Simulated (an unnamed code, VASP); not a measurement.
# Two plane-wave programs on Si4O7

Contents of INCAR:

```
SYSTEM = Si4O7
PREC = Accurate
ENCUT = 520
EDIFF = 1E-6
ISMEAR = 0
SIGMA = 0.05
LREAL = .False.
LASPH = .True.
NELM = 80
ALGO = Normal
ISIF = 2
LWAVE = .False.
LCHARG = .False.
GGA = CA
NBANDS = 40
```

File KPOINTS:

```
Automatic mesh
0
Gamma
  6 6 6
  0 0 0
```

File POSCAR:

```
Si4O7
1.0
    0.0000000000      4.1548619959     -2.6614337333
    0.0000000000     -4.1548619959     -2.6614337333
   -4.1548619959      0.0000000000      2.6614337333
Si O
4 7
Direct
    0.2500000000      0.7500000000      0.5000000000
    0.7500000000      0.2500000000      0.5000000000
    0.0000000000      0.0000000000      1.0000000000
    0.5000000000      0.5000000000      1.0000000000
    1.0000000000      0.3055647994      0.3055647994
    0.5555647994      0.7500000000      0.8055647994
    0.0555647994      0.2500000000      0.8055647994
    0.0000000000      0.6944352006      0.6944352006
    0.4149061050      0.2430440008      0.6579501057
    0.9444352006      0.7500000000      0.1944352006
    0.4444352006      0.2500000000      0.1944352006
```

Input for the unnamed code:

```yaml
crystal:
  lattice:
    - [0.0, 4.1548619959, -2.6614337333]
    - [0.0, -4.1548619959, -2.6614337333]
    - [-4.1548619959, 0.0, 2.6614337333]
  atoms:
    - { symbol: Si, position: [0.25, 0.75, 0.5] }
    - { symbol: Si, position: [0.75, 0.25, 0.5] }
    - { symbol: Si, position: [0.0, 0.0, 1.0] }
    - { symbol: Si, position: [0.5, 0.5, 1.0] }
    - { symbol: O, position: [1.0, 0.3055647994, 0.3055647994] }
    - { symbol: O, position: [0.5555647994, 0.75, 0.8055647994] }
    - { symbol: O, position: [0.0555647994, 0.25, 0.8055647994] }
    - { symbol: O, position: [0.0, 0.6944352006, 0.6944352006] }
    - { symbol: O, position: [0.414906105, 0.2430440008, 0.6579501057] }
    - { symbol: O, position: [0.9444352006, 0.75, 0.1944352006] }
    - { symbol: O, position: [0.4444352006, 0.25, 0.1944352006] }
basis:
  ecutwfc: 420
kpoints:
  mp_grid: { grid: [6, 6, 6] }
hamiltonian:
  xc: lda
  pseudopotentials: { kind: paw, paw: { folder: soft_1 } }
scf:
  occupations: { method: gaussian, width: 0.05 }
output:
  forces: true
  stress: true
  eigenvalues: true
  write_density: true
  write_potential: true
  elf: true
  volumetric_format: npy
```

Change from the starting cell: O vacancy; atom 9 moved -0.125 of the way to it and -0.500 Å across, host rigid.

Alike in both runs: task single point; functional LDA; k mesh 6 × 6 × 6; occupations gaussian, width 0.05 eV; no spin polarisation.

|  | VASP | unnamed code |
| --- | --- | --- |
| version | VASP 6.6.1 | unnamed code |
| potentials or method | VASP PAW LDA potentials, release 64 (Si, O), cutoff 520 eV | scalar-relativistic, plane waves, PAW |
| valence electrons in the cell | 58 | 58 |

```tsv
	VASP	unnamed code	unnamed code less VASP
gap on the k mesh at the Fermi level (eV)	2.11	2.12	+0.006
least direct gap on the mesh (eV)	2.42	2.42	+0.008
pressure (GPa)	3.9	3.0	-0.95
traceless stress, the component that is largest in VASP (GPa)	5.63	5.68	+0.050
rms of the force components (eV/Å)	1.848	1.824	-0.0238
```

LDA's correlation is that of Perdew and Zunger in VASP and of Perdew and Wang (1992) in the unnamed code. Atom by atom the forces differ by 0.041 eV/Å (rms over components).

How long it took:

- unnamed code: 11 s of wall time on 4 threads of an Arm Neoverse V1, started by `dft run input.yaml --threads 4 --pin off --max-ram 8192MiB --backend cpu --events-out ev --progress --plain --runs-dir out`.

Each run was timed once on a host shared with other jobs, which can slow it. A run may also have computed things that aren't shown. The unnamed code was a development build.
